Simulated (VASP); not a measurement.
# MgSn2O3 (P6/mmm) in VASP: notebook

MgSn2O3 is run at these levels: PBE; tasks: single point.

All numbers are computed with VASP 6.6.1; they aren't measurements. Logs are shortened: lines on timing, memory, paths and dates and some standing lists are left out, and cuts for length are marked.

**1. The cell of the first run**

It takes space group P6/mmm (No. 191, hexagonal). Conventional cell: a = 5.174 Å, b = 5.174 Å, c = 4.207 Å, α = 90.00°, β = 90.00°, γ = 120.00°. Within 3.9 Å of Mg (site symmetry 6/mmm) lie 6 Sn at 2.99 Å and 12 O at 3.33 Å. Within 3.4 Å of Sn (site symmetry -6m2) lie 6 O at 2.58 Å and 3 Sn at 2.99 Å and 3 Mg at 2.99 Å. Within 3.4 Å of O (site symmetry mmm) lie 4 Sn at 2.58 Å and 4 O at 2.59 Å and 4 Mg at 3.33 Å.

The cell was generated, and may not be a known phase.

**2. Single point, PBE**

INCAR

```
ALGO = Normal
EDIFF = 1E-7
ENCUT = 520
GGA = PE
ISIF = 2
ISMEAR = 0
LASPH = True
LCHARG = False
LREAL = False
LWAVE = False
NBANDS = 33
NELM = 80
PREC = Accurate
SIGMA = 0.1
```

KPOINTS

```
k-points
0
Gamma
  6 6 4
```

POSCAR

```
MgSn2O3
1.0
    5.1742450700      0.0000000000      0.0000000000
   -2.5871225400      4.4810276800      0.0000000000
    0.0000000000      0.0000000000      4.2070246100
Mg Sn O
1 2 3
Direct
    0.0000000000      0.0000000000      0.0000000000
    0.3333333300      0.6666666700      0.0000000000
    0.6666666700      0.3333333300      0.0000000000
    0.5000000000      0.0000000000      0.5000000000
    0.0000000000      0.5000000000      0.5000000000
    0.5000000000      0.5000000000      0.5000000000
```

Potentials or basis: VASP PAW PBE potentials, release 64 (Mg, Sn_d, O).

The run is started by

```console
$ cat potpaw_PBE.64/Mg/POTCAR potpaw_PBE.64/Sn_d/POTCAR potpaw_PBE.64/O/POTCAR > POTCAR
$ mpirun -np 1 vasp_std > vasp.out
```

OUTCAR:

```text
EDIFF = 1E-7
   ENCUT = 520
   GGA = PE
   ISIF = 2
   ISMEAR = 0
   LASPH = True
   LREAL = False
   NELM = 80
   PREC = Accurate

 ion  position               nearest neighbor table
   1  0.000  0.000  0.000-   2 2.99   3 2.99   3 2.99   2 2.99   3 2.99   2 2.99
   2  0.333  0.667  0.000-   5 2.58   5 2.58   4 2.58   4 2.58   6 2.58   6 2.58   3 2.99   1 2.99
                             3 2.99   1 2.99   1 2.99   3 2.99
   3  0.667  0.333  0.000-   5 2.58   5 2.58   4 2.58   4 2.58   6 2.58   6 2.58   2 2.99   1 2.99
                             2 2.99   1 2.99   1 2.99   2 2.99
   4  0.500  0.000  0.500-   2 2.58   3 2.58   2 2.58   3 2.58
   5  0.000  0.500  0.500-   2 2.58   3 2.58   2 2.58   3 2.58
   6  0.500  0.500  0.500-   2 2.58   3 2.58   2 2.58   3 2.58

  LATTYP: Found a hexagonal cell.
 ALAT       =     5.1742450700
 C/A-ratio  =     0.8130702263

  Lattice vectors:

 A1 = (   5.1742450700,   0.0000000000,   0.0000000000)
 A2 = (  -2.5871225400,   4.4810276800,   0.0000000000)
 A3 = (   0.0000000000,   0.0000000000,   4.2070246100)

Analysis of symmetry for initial positions (statically):
=====================================================================
 Subroutine PRICEL returns:
 Original cell was already a primitive cell.

 Routine SETGRP: Setting up the symmetry group for a
 hexagonal supercell.

 Subroutine GETGRP returns: Found 24 space group operations
 (whereof 24 operations were pure point group operations)
 out of a pool of 24 trial point group operations.

The static configuration has the point symmetry D_6h.

Analysis of symmetry for dynamics (positions and initial velocities):
=====================================================================
 Subroutine PRICEL returns:
 Original cell was already a primitive cell.

 Routine SETGRP: Setting up the symmetry group for a
 hexagonal supercell.

 Subroutine GETGRP returns: Found 24 space group operations
 (whereof 24 operations were pure point group operations)
 out of a pool of 24 trial point group operations.

The dynamic configuration has the point symmetry D_6h.

 Subroutine INISYM returns: Found 24 space group operations
 (whereof 24 operations are pure point group operations),
 and found     1 'primitive' translations

----------------------------------------------------------------------------------------

                                     Primitive cell

  volume of cell :      97.5438

  direct lattice vectors                    reciprocal lattice vectors
     5.174245070  0.000000000  0.000000000     0.193264908  0.111581547  0.000000000
    -2.587122540  4.481027680  0.000000000     0.000000000  0.223163094  0.000000000
     0.000000000  0.000000000  4.207024610     0.000000000  0.000000000  0.237697682

  length of vectors
     5.174245070  5.174245076  4.207024610     0.223163094  0.223163094  0.237697682

  position of ions in fractional coordinates (direct lattice)
     0.000000000  0.000000000  0.000000000
     0.333333330  0.666666670  0.000000000
     0.666666670  0.333333330  0.000000000
     0.500000000  0.000000000  0.500000000
     1.000000000  0.500000000  0.500000000
     0.500000000  0.500000000  0.500000000

  ion indices of the primitive-cell ions
   primitive index   ion index
                 1           1
                 2           2
                 3           3
                 4           4
                 5           5
                 6           6

----------------------------------------------------------------------------------------

 KPOINTS: k-points

Automatic generation of k-mesh.
 Grid dimensions read from file:
 generate k-points for:    6    6    4

 Generating k-lattice:

  Cartesian coordinates                     Fractional coordinates (reciprocal lattice)
     0.032210818  0.018596925  0.000000000     0.166666667  0.000000000  0.000000000
     0.000000000  0.037193849  0.000000000     0.000000000  0.166666667  0.000000000
     0.000000000  0.000000000  0.059424421     0.000000000  0.000000000  0.250000000

  Length of vectors
     0.037193849  0.037193849  0.059424421

  Shift w.r.t. Gamma in fractional coordinates (k-lattice)
     0.000000000  0.000000000  0.000000000

 Subroutine IBZKPT returns following result:
 ===========================================

 Found     21 irreducible k-points:

 Following reciprocal coordinates:
            Coordinates               Weight
  0.000000  0.000000  0.000000      1.000000
  0.166667  0.000000  0.000000      6.000000
  0.333333  0.000000  0.000000      6.000000
  0.500000  0.000000  0.000000      3.000000
  0.166667  0.166667  0.000000      6.000000
  0.333333  0.166667  0.000000     12.000000
[... 13 lines left out ...]
  0.333333  0.166667  0.500000     12.000000
  0.333333  0.333333  0.500000      2.000000
   k-points           NKPTS =     21   k-points in BZ     NKDIM =     21   number of bands    NBANDS=     33
   number of dos      NEDOS =    301   number of ions     NIONS =      6
   total plane-waves  NPLWV =  51200
   dimension x,y,z NGX =    40 NGY =   40 NGZ =   32
   dimension x,y,z NGXF=    80 NGYF=   80 NGZF=   64
   ions per type =               1   2   3
   NGX,Y,Z   is equivalent  to a cutoff of  12.85, 12.85, 12.65 a.u.
   NGXF,Y,Z  is equivalent  to a cutoff of  25.70, 25.70, 25.29 a.u.
 SYSTEM =  unknown system
   PREC   = accura    normal or accurate (medium, high low for compatibility)
   ISTART =      0    job   : 0-new  1-cont  2-samecut
   ICHARG =      2    charge: 1-file 2-atom 10-const
   ISPIN  =      1    spin polarized calculation?
   LNONCOLLINEAR =      F non collinear calculations
   LSORBIT =      F    spin-orbit coupling
   LASPH  =      T    aspherical Exc in radial PAW
   ENCUT  =  520.0 eV  38.22 Ry    6.18 a.u.   9.62  9.62  7.82*2*pi/ulx,y,z
   NELM   =     80;   NELMIN=  2; NELMDL= -5     # of ELM steps
   EDIFF  = 0.1E-06   stopping-criterion for ELM
   LREAL  =      F    real-space projection
   EDIFFG = 0.1E-05   stopping-criterion for IOM
   NSW    =      0    number of steps for IOM
   IBRION =     -1    ionic relax: 0-MD 1-quasi-New 2-CG
   NFREE  =      0    steps in history (QN), initial steepest desc. (CG)
   ISIF   =      2    stress and relaxation
   ISYM   =      2    0-nonsym 1-usesym 2-fastsym
   POTIM  = 0.5000    time-step for ionic-motion
   TEBEG  =    0.0;   TEEND  =   0.0 temperature during run
   PSTRESS=    0.0 pullay stress
   NELECT =      48.0000    total number of electrons
   NUPDOWN=      -1.0000    fix difference up-down
   EMIN   =  10.00;   EMAX   =-10.00  energy-range for DOS
   EFERMI =   0.00;   METHOD = LEGACY
   ISMEAR =     0;   SIGMA  =   0.10  broadening in eV -4-tet -1-fermi 0-gaus
   EFERMI_NEDOS =   21; number of points for ismear=-14 and -15
   IALGO  =     38    algorithm
   IMIX   =      4    mixing-type and parameters
     AMIX     =   0.40;   BMIX     =  1.00
     AMIX_MAG =   1.60;   BMIX_MAG =  1.00
  volume/ion in A,a.u.               =      16.26       109.71
  Fermi-wavevector in a.u.,A,eV,Ry     =   1.292475  2.442423 22.728405  1.670491
  Thomas-Fermi vector in A             =   2.424180
   LORBIT       =      0    0 simple, 1 ext, 2 COOP (PROOUT), +10 PAW based schemes
   GGA     = PE    functional components
   LHFCALC =     F    Hartree Fock is set to
   AEXX    =    0.0000 exact exchange contribution
   IVDW    =     0    specifies the selected vdW correction
   LEPSILON=     F    determine dielectric tensor
   LRPA    =     F    only Hartree local field effects (RPA)
 non-spin polarized calculation
 Gauss-broadening in eV      SIGMA  =   0.10
  energy-cutoff  :      520.00
  volume of cell :       97.54
 maximum number of plane-waves:      2667
 NGX is ok and might be reduce to    40

 number of electron      47.9999982 magnetization

 Free energy of the ion-electron system (eV)
  ---------------------------------------------------
  ext. energy  EPLUGINS =         0.00000000
  ---------------------------------------------------
  free energy    TOTEN  =       -23.21414850 eV

  energy without entropy =      -23.17517402  energy(sigma->0) =      -23.19466126

 E-fermi :   5.1898     XC(G=0): -10.1996

 val. band max:        5.1874366135   @ k =   0.1667   0.1667   0.2500
 cond. band min:       5.1958872183   @ k =   0.0000   0.0000   0.2500
 fundamental gap:      0.0084506049
 Fermi energy:         5.1898486208

 k-point     1 :       0.0000    0.0000    0.0000
  band No.  band energies     occupation
      1     -16.1795      2.00000
      2     -16.1795      2.00000
      3     -16.1114      2.00000
      4     -16.0544      2.00000
      5     -16.0544      2.00000
      6     -16.0336      2.00000
[... 25 lines left out ...]
     32      14.2817      0.00000
     33      14.3792      0.00000

 k-point     2 :       0.1667    0.0000    0.0000
  band No.  band energies     occupation
      1     -16.2053      2.00000
      2     -16.1975      2.00000
      3     -16.1174      2.00000
      4     -16.0359      2.00000
      5     -16.0284      2.00000
      6     -16.0263      2.00000
[... 25 lines left out ...]
     32      13.2281      0.00000
     33      14.3377      0.00000

 k-point     3 :       0.3333    0.0000    0.0000
  band No.  band energies     occupation
      1     -16.2410      2.00000
      2     -16.2287      2.00000
      3     -16.1136      2.00000
      4     -16.0402      2.00000
      5     -16.0154      2.00000
      6     -15.9861      2.00000
[... 25 lines left out ...]
     32      12.3562      0.00000
     33      13.2050      0.00000

 k-point     4 :       0.5000    0.0000    0.0000
  band No.  band energies     occupation
      1     -16.2551      2.00000
      2     -16.2421      2.00000
      3     -16.1097      2.00000
      4     -16.0422      2.00000
      5     -16.0065      2.00000
      6     -15.9697      2.00000
[... 25 lines left out ...]
     32      11.8840      0.00000
     33      12.2720      0.00000

 k-point     5 :       0.1667    0.1667    0.0000
  band No.  band energies     occupation
      1     -16.2469      2.00000
      2     -16.2011      2.00000
      3     -16.1233      2.00000
      4     -16.0399      2.00000
      5     -16.0179      2.00000
      6     -15.9969      2.00000
[... 496 lines left out ...]
 k-point    19 :       0.1667    0.1667    0.5000
  band No.  band energies     occupation
      1     -16.2412      2.00000
      2     -16.1971      2.00000
      3     -16.1080      2.00000
      4     -16.0884      2.00000
      5     -16.0610      2.00000
      6     -15.9855      2.00000
[... 25 lines left out ...]
     32      12.3321      0.00000
     33      13.7545      0.00000

 k-point    20 :       0.3333    0.1667    0.5000
  band No.  band energies     occupation
      1     -16.2728      2.00000
      2     -16.2006      2.00000
      3     -16.1196      2.00000
      4     -16.0933      2.00000
      5     -16.0399      2.00000
      6     -15.9813      2.00000
[... 25 lines left out ...]
     32      11.5288      0.00000
     33      13.4408      0.00000

 k-point    21 :       0.3333    0.3333    0.5000
  band No.  band energies     occupation
      1     -16.2895      2.00000
      2     -16.1605      2.00000
      3     -16.1605      2.00000
      4     -16.0964      2.00000
      5     -16.0111      2.00000
      6     -16.0111      2.00000
[... 25 lines left out ...]
     32      12.8632      0.00000
     33      14.8430      0.00000

------------------------ aborting loop because EDIFF is reached ----------------------------------------

  FORCE on cell =-STRESS in cart. coord.  units (eV):
  Direction    XX          YY          ZZ          XY          YZ          ZX
  --------------------------------------------------------------------------------------
  -------------------------------------------------------------------------------------
  Total        6.2318178      6.2318178    -14.5961501     -0.0000000      0.0000000      0.0000000
  in kB      102.3589113    102.3589115   -239.7448190     -0.0000001      0.0000000      0.0000000
  external PRESSURE =     -11.6756654 kB  Pullay stress =       0.0000000 kB

 VOLUME and BASIS-vectors are now :
 -----------------------------------------------------------------------------
  energy-cutoff  :      520.00
  volume of cell :       97.54
      direct lattice vectors                 reciprocal lattice vectors
     5.174245070  0.000000000  0.000000000     0.193264908  0.111581547  0.000000000
    -2.587122540  4.481027680  0.000000000     0.000000000  0.223163094  0.000000000
     0.000000000  0.000000000  4.207024610     0.000000000  0.000000000  0.237697682

 POSITION                                       TOTAL-FORCE (eV/Angst)
 -----------------------------------------------------------------------------------
      0.00000      0.00000      0.00000         0.000000      0.000000      0.000000
     -0.00000      2.98735      0.00000        -0.000000      0.000000      0.000000
      2.58712      1.49368      0.00000         0.000000      0.000000      0.000000
      2.58712      0.00000      2.10351         0.000000      0.000000      0.000000
     -1.29356      2.24051      2.10351         0.000000      0.000000      0.000000
      1.29356      2.24051      2.10351         0.000000      0.000000      0.000000
 -----------------------------------------------------------------------------------
    total drift:                                0.000000     -0.000000      0.000000

  FREE ENERGIE OF THE ION-ELECTRON SYSTEM (eV)
  ---------------------------------------------------
  free  energy   TOTEN  =       -23.2141485029 eV

  energy  without entropy=      -23.1751740189  energy(sigma->0) =      -23.19466126
```

It took 37 s on 1 thread of Intel Xeon 6975P-C (Granite Rapids), shared host; peak memory 0.24 GiB.

What came out:

- Free energy: -23.2141 eV
- Pressure: -1.2 GPa
- Band gap on the k mesh: zero (bands 24 and 25 overlap by 0.77 eV)

Caveat: the k points lie up to 0.37 Å⁻¹ apart, too coarse for converged energies and pressures of a metal; semilocal functionals underestimate gaps, and a narrow one can read as zero; spin-orbit coupling is left out, which moves the levels of the heavy elements.

**3. Single point, PBE**

This run uses another cell than the first one, of 16.84 Å³/atom.

INCAR

```
SYSTEM = MgSn2O3
  PREC = Accurate
  ENCUT = 520
  EDIFF = 1E-6
  ISMEAR = 0
  SIGMA = 0.1
  LREAL = .False.
  LASPH = .True.
  NELM = 100
  ALGO = Normal
  ISIF = 2
  LWAVE = .False.
  LCHARG = .False.
  GGA = PE
  NBANDS = 33
```

KPOINTS

```
Automatic mesh
0
Gamma
  12 12 10
  0 0 0
```

POSCAR

```
MgSn2O3
1.0
    6.1634240159      0.0000000034      0.0000000000
   -3.0817120109      5.3376817703      0.0000000000
    0.0000000000      0.0000000000      3.0719663537
Mg Sn O
1 2 3
Direct
    0.0000000000      0.0000000000      0.0000000000
    0.3333333333      0.6666666667      0.0000000000
    0.6666666667      0.3333333333      0.0000000000
    0.5000000000      0.0000000000      0.5000000000
    0.0000000000      0.5000000000      0.5000000000
    0.5000000000      0.5000000000      0.5000000000
```

Potentials or basis: VASP PAW PBE potentials, release 64 (Mg, Sn_d, O).

The run is started by

```console
$ cat potpaw_PBE.64/Mg/POTCAR potpaw_PBE.64/Sn_d/POTCAR potpaw_PBE.64/O/POTCAR > POTCAR
$ mpirun -np 1 vasp_std > vasp.out
```

Run time: 2.6 min. Hardware: 1 thread of Intel Xeon 6975P-C (Granite Rapids), shared host; peak memory 0.47 GiB.

Results (log left out):

```yaml
Free_energy: -28.1375 eV
Pressure: 0.1 GPa
Band_gap_on_the_k_mesh: zero (bands 24 and 25 overlap by 1.81 eV)
```

Levels at points of the mesh, in eV from the Fermi level:
```tsv
k point	band 22	band 23	band 24	band 25	band 26	band 27
(0.00, 0.00, 0.00)	-2.93	-2.61	-1.99	1.45	1.45	2.04
(0.50, 0.00, 0.00)	-2.88	-2.20	-1.17	0.07	1.36	2.71
(0.00, 0.00, 0.50)	-2.87	-2.27	0.57	1.09	1.44	1.44
(0.50, 0.00, 0.50)	-2.54	-1.87	-0.01	0.51	1.70	2.77
```

Caveat: spin-orbit coupling is left out, which moves the levels of the heavy elements.

The gap in the log of VASP goes by the Fermi energy; the results here count the filled bands.